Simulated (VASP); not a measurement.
# KF in VASP: single point with PBE

Aim: the single point of KF with PBE.

All numbers are computed with VASP 6.6.1; they aren't measurements. Logs are shortened: lines on timing, memory, paths and dates and some standing lists are left out, and cuts for length are marked.

### Step 1. The cell of the first run

The typed cell holds 4 atoms: a = 3.835 Å, b = 3.834 Å, c = 6.637 Å, α = 73.21°, β = 73.25°, γ = 59.91°.

### Step 2. Single point, PBE

INCAR reads:

```
PREC = Accurate
ENCUT = 520
EDIFF = 1E-7
ISMEAR = 0
SIGMA = 0.1
LREAL = F
LASPH = T
NELM = 100
ALGO = Normal
ISIF = 2
LWAVE = F
LCHARG = F
GGA = PE
NBANDS = 24
```

KPOINTS reads:

```
Automatic mesh
0
Gamma
  6 6 6
```

POSCAR reads:

```
KF
1.0
   -0.0033879512     -2.7116205918     -2.7117856746
   -2.7100171153     -0.0030620649     -2.7120638690
    2.7084324961      2.7108746890     -5.4195096751
K F
2 2
Direct
    0.9999906247      1.0000888585     -0.0000340035
    0.5000142018      0.4999451957      0.4999909956
    0.2499850813      0.2500159006      0.2500194183
    0.7500100922      0.7499500452      0.7500235895
```

Potentials or basis: VASP PAW PBE potentials, release 64 (K_sv, F).

Started as:

```sh
$ cat potpaw_PBE.64/K_sv/POTCAR potpaw_PBE.64/F/POTCAR > POTCAR
$ mpirun -np 1 vasp_std > vasp.out
```

OUTCAR:

```text
PREC = Accurate
   ENCUT = 520
   EDIFF = 1E-7
   ISMEAR = 0
   LREAL = F
   LASPH = T
   NELM = 100
   ISIF = 2
   GGA = PE

 ion  position               nearest neighbor table
   1  1.000  0.000  1.000-   4 2.71   3 2.71   4 2.71   3 2.71   4 2.71   3 2.71
   2  0.500  0.500  0.500-   4 2.71   3 2.71   3 2.71   3 2.71   4 2.71   4 2.71
   3  0.250  0.250  0.250-   2 2.71   1 2.71   2 2.71   2 2.71   1 2.71   1 2.71
   4  0.750  0.750  0.750-   1 2.71   2 2.71   1 2.71   2 2.71   1 2.71   2 2.71

  LATTYP: Found a triclinic cell.
 ALAT       =     3.8339917281
 B/A-ratio  =     1.0002444237
 C/A-ratio  =     1.9990880242
 COS(alpha) =     0.0000629505
 COS(beta)  =     0.4994738699
 COS(gamma) =     0.5013927536

  Lattice vectors:

 A1 = (   2.7100171153,   0.0030620649,   2.7120638690)
 A2 = (   0.0033879512,   2.7116205918,   2.7117856746)
 A3 = (  -0.0018033320,  -5.4194332159,   5.4197878695)

Analysis of symmetry for initial positions (statically):
=====================================================================
 Subroutine PRICEL returns:
 Original cell was already a primitive cell.

 Routine SETGRP: Setting up the symmetry group for a
 triclinic supercell.

 Subroutine GETGRP returns: Found  1 space group operations
 (whereof  1 operations were pure point group operations)
 out of a pool of  2 trial point group operations.

The static configuration has the point symmetry C_1 .

Analysis of symmetry for dynamics (positions and initial velocities):
=====================================================================
 Subroutine PRICEL returns:
 Original cell was already a primitive cell.

 Routine SETGRP: Setting up the symmetry group for a
 triclinic supercell.

 Subroutine GETGRP returns: Found  1 space group operations
 (whereof  1 operations were pure point group operations)
 out of a pool of  2 trial point group operations.

The dynamic configuration has the point symmetry C_1 .

 Subroutine INISYM returns: Found  1 space group operations
 (whereof  1 operations are pure point group operations),
 and found     1 'primitive' translations

----------------------------------------------------------------------------------------

                                     Primitive cell

  volume of cell :      79.6182

  direct lattice vectors                    reciprocal lattice vectors
    -0.003387951 -2.711620592 -2.711785675     0.092549889 -0.276725574 -0.092167605
    -2.710017115 -0.003062065 -2.712063869    -0.276908437  0.092479419 -0.092127835
     2.708432496  2.710874689 -5.419509675     0.092262573  0.092187372 -0.092297028

  length of vectors
     3.834928846  3.833991728  6.637434240     0.306002275  0.306134388  0.159779959

  position of ions in fractional coordinates (direct lattice)
     0.999990625  0.000088858  0.999965997
     0.500014202  0.499945196  0.499990996
     0.249985081  0.250015901  0.250019418
     0.750010092  0.749950045  0.750023590

  ion indices of the primitive-cell ions
   primitive index   ion index
                 1           1
                 2           2
                 3           3
                 4           4

----------------------------------------------------------------------------------------

 KPOINTS: Automatic mesh

Automatic generation of k-mesh.
 Grid dimensions read from file:
 generate k-points for:    6    6    6

 Generating k-lattice:

  Cartesian coordinates                     Fractional coordinates (reciprocal lattice)
     0.015424981 -0.046120929 -0.015361267     0.166666667 -0.000000000  0.000000000
    -0.046151406  0.015413236 -0.015354639    -0.000000000  0.166666667  0.000000000
     0.015377095  0.015364562 -0.015382838     0.000000000  0.000000000  0.166666667

  Length of vectors
     0.051000379  0.051022398  0.026629993

  Shift w.r.t. Gamma in fractional coordinates (k-lattice)
     0.000000000  0.000000000  0.000000000

 Subroutine IBZKPT returns following result:
 ===========================================

 Found    112 irreducible k-points:

 Following reciprocal coordinates:
            Coordinates               Weight
  0.000000  0.000000  0.000000      1.000000
  0.166667  0.000000  0.000000      2.000000
  0.333333  0.000000  0.000000      2.000000
  0.500000  0.000000  0.000000      1.000000
  0.000000  0.166667  0.000000      2.000000
  0.166667  0.166667  0.000000      2.000000
[... 16 lines left out ...]
  0.333333  0.000000  0.166667      2.000000
  0.500000  0.000000  0.166667      2.000000
 [... further k-points ...]
   k-points           NKPTS =    112   k-points in BZ     NKDIM =    112   number of bands    NBANDS=     24
   number of dos      NEDOS =    301   number of ions     NIONS =      4
   total plane-waves  NPLWV =  45000
   dimension x,y,z NGX =    30 NGY =   30 NGZ =   50
   dimension x,y,z NGXF=    60 NGYF=   60 NGZF=  100
   ions per type =               2   2
   NGX,Y,Z   is equivalent  to a cutoff of  13.01, 13.01, 12.52 a.u.
   NGXF,Y,Z  is equivalent  to a cutoff of  26.01, 26.02, 25.05 a.u.
 SYSTEM =  unknown system
   PREC   = accura    normal or accurate (medium, high low for compatibility)
   ISTART =      0    job   : 0-new  1-cont  2-samecut
   ICHARG =      2    charge: 1-file 2-atom 10-const
   ISPIN  =      1    spin polarized calculation?
   LNONCOLLINEAR =      F non collinear calculations
   LSORBIT =      F    spin-orbit coupling
   LASPH  =      T    aspherical Exc in radial PAW
   ENCUT  =  520.0 eV  38.22 Ry    6.18 a.u.   7.13  7.13 12.34*2*pi/ulx,y,z
   NELM   =    100;   NELMIN=  2; NELMDL= -5     # of ELM steps
   EDIFF  = 0.1E-06   stopping-criterion for ELM
   LREAL  =      F    real-space projection
   EDIFFG = 0.1E-05   stopping-criterion for IOM
   NSW    =      0    number of steps for IOM
   IBRION =     -1    ionic relax: 0-MD 1-quasi-New 2-CG
   NFREE  =      0    steps in history (QN), initial steepest desc. (CG)
   ISIF   =      2    stress and relaxation
   ISYM   =      2    0-nonsym 1-usesym 2-fastsym
   POTIM  = 0.5000    time-step for ionic-motion
   TEBEG  =    0.0;   TEEND  =   0.0 temperature during run
   PSTRESS=    0.0 pullay stress
   NELECT =      32.0000    total number of electrons
   NUPDOWN=      -1.0000    fix difference up-down
   EMIN   =  10.00;   EMAX   =-10.00  energy-range for DOS
   EFERMI =   0.00;   METHOD = LEGACY
   ISMEAR =     0;   SIGMA  =   0.10  broadening in eV -4-tet -1-fermi 0-gaus
   EFERMI_NEDOS =   21; number of points for ismear=-14 and -15
   IALGO  =     38    algorithm
   IMIX   =      4    mixing-type and parameters
     AMIX     =   0.40;   BMIX     =  1.00
     AMIX_MAG =   1.60;   BMIX_MAG =  1.00
  volume/ion in A,a.u.               =      19.90       134.32
  Fermi-wavevector in a.u.,A,eV,Ry     =   1.208149  2.283071 19.859401  1.459625
  Thomas-Fermi vector in A             =   2.343766
   LORBIT       =      0    0 simple, 1 ext, 2 COOP (PROOUT), +10 PAW based schemes
   GGA     = PE    functional components
   LHFCALC =     F    Hartree Fock is set to
   AEXX    =    0.0000 exact exchange contribution
   IVDW    =     0    specifies the selected vdW correction
   LEPSILON=     F    determine dielectric tensor
   LRPA    =     F    only Hartree local field effects (RPA)
 non-spin polarized calculation
 Gauss-broadening in eV      SIGMA  =   0.10
  energy-cutoff  :      520.00
  volume of cell :       79.62
 maximum number of plane-waves:      2161
 NGX is ok and might be reduce to    30

 number of electron      32.0000003 magnetization

 Free energy of the ion-electron system (eV)
  ---------------------------------------------------
  ext. energy  EPLUGINS =         0.00000000
  ---------------------------------------------------
  free energy    TOTEN  =       -16.59859667 eV

  energy without entropy =      -16.59859667  energy(sigma->0) =      -16.59859667

 E-fermi :  -2.3652     XC(G=0):  -8.2123

 val. band max:       -2.9130002859   @ k =   0.0000   0.0000   0.0000
 cond. band min:       3.0336991492   @ k =   0.0000   0.0000   0.0000
 fundamental gap:      5.9466994351
 Fermi energy:        -2.3652225782

 k-point     1 :       0.0000    0.0000    0.0000
  band No.  band energies     occupation
      1     -29.1728      2.00000
      2     -29.0955      2.00000
      3     -21.6156      2.00000
      4     -21.5480      2.00000
      5     -12.7027      2.00000
      6     -12.4867      2.00000
[... 16 lines left out ...]
     23       8.9450      0.00000
     24       8.9636      0.00000

 k-point     2 :       0.1667    0.0000    0.0000
  band No.  band energies     occupation
      1     -29.1550      2.00000
      2     -29.0897      2.00000
      3     -21.6032      2.00000
      4     -21.5619      2.00000
      5     -12.7210      2.00000
      6     -12.5839      2.00000
[... 16 lines left out ...]
     23       8.6902      0.00000
     24       9.2832      0.00000

 k-point     3 :       0.3333    0.0000    0.0000
  band No.  band energies     occupation
      1     -29.1166      2.00000
      2     -29.0807      2.00000
      3     -21.5859      2.00000
      4     -21.5829      2.00000
      5     -12.7956      2.00000
      6     -12.6602      2.00000
[... 16 lines left out ...]
     23       8.9758      0.00000
     24       9.8781      0.00000

 k-point     4 :       0.5000    0.0000    0.0000
  band No.  band energies     occupation
      1     -29.0867      2.00000
      2     -29.0867      2.00000
      3     -21.5859      2.00000
      4     -21.5854      2.00000
      5     -12.7707      2.00000
      6     -12.7706      2.00000
[... 16 lines left out ...]
     23       9.6871      0.00000
     24       9.6874      0.00000

 k-point     5 :       0.0000    0.1667    0.0000
  band No.  band energies     occupation
      1     -29.1550      2.00000
      2     -29.0897      2.00000
      3     -21.6031      2.00000
      4     -21.5620      2.00000
      5     -12.7210      2.00000
      6     -12.5838      2.00000
[... 451 lines left out ...]
 k-point    22 :       0.1667    0.0000    0.1667
  band No.  band energies     occupation
      1     -29.1536      2.00000
      2     -29.0911      2.00000
      3     -21.6007      2.00000
      4     -21.5645      2.00000
      5     -12.7208      2.00000
      6     -12.5697      2.00000
[... 16 lines left out ...]
     23       8.7249      0.00000
     24       9.2936      0.00000

 k-point    23 :       0.3333    0.0000    0.1667
  band No.  band energies     occupation
      1     -29.1183      2.00000
      2     -29.0789      2.00000
      3     -21.5917      2.00000
      4     -21.5773      2.00000
      5     -12.8419      2.00000
      6     -12.6525      2.00000
[... 16 lines left out ...]
     23       8.7279      0.00000
     24      10.0486      0.00000

 k-point    24 :       0.5000    0.0000    0.1667
  band No.  band energies     occupation
      1     -29.0910      2.00000
      2     -29.0824      2.00000
      3     -21.6006      2.00000
      4     -21.5706      2.00000
      5     -12.8487      2.00000
      6     -12.7219      2.00000
[... 16 lines left out ...]
     23       9.2962      0.00000
     24      10.1359      0.00000

 [... further k-points ...]
[... 5 lines left out ...]
  --------------------------------------------------------------------------------------
  -------------------------------------------------------------------------------------
  Total        0.0207985      0.0046545      0.0039884     -0.0097641     -0.0047976     -0.0062471
  in kB        0.4185333      0.0936634      0.0802598     -0.1964845     -0.0965434     -0.1257127
  external PRESSURE =       0.1974855 kB  Pullay stress =       0.0000000 kB

 VOLUME and BASIS-vectors are now :
 -----------------------------------------------------------------------------
  energy-cutoff  :      520.00
  volume of cell :       79.62
      direct lattice vectors                 reciprocal lattice vectors
    -0.003387951 -2.711620592 -2.711785675     0.092549889 -0.276725574 -0.092167605
    -2.710017115 -0.003062065 -2.712063869    -0.276908437  0.092479419 -0.092127835
     2.708432496  2.710874689 -5.419509675     0.092262573  0.092187372 -0.092297028

 POSITION                                       TOTAL-FORCE (eV/Angst)
 -----------------------------------------------------------------------------------
      2.70471     -0.00081     -8.13133         0.000806      0.000332     -0.000174
     -0.00236     -0.00197     -5.42152        -0.000245      0.000011     -0.000162
     -0.00123     -0.00086     -2.71095        -0.000094     -0.000203      0.000223
     -0.00353     -0.00282     -8.13254        -0.000467     -0.000140      0.000114
 -----------------------------------------------------------------------------------
    total drift:                               -0.000004      0.000000      0.000004

  FREE ENERGIE OF THE ION-ELECTRON SYSTEM (eV)
  ---------------------------------------------------
  free  energy   TOTEN  =       -16.5985966703 eV

  energy  without entropy=      -16.5985966703  energy(sigma->0) =      -16.59859667
```

Run time: 1.8 min. Hardware: 1 thread of AMD EPYC 9R45 (Zen 5), shared host; peak memory 0.28 GiB.

What came out:

| Item | Value |
| --- | --- |
| Free energy | -16.5986 eV |
| Pressure | 0.0 GPa |
| Band gap on the k mesh | 5.95 eV |
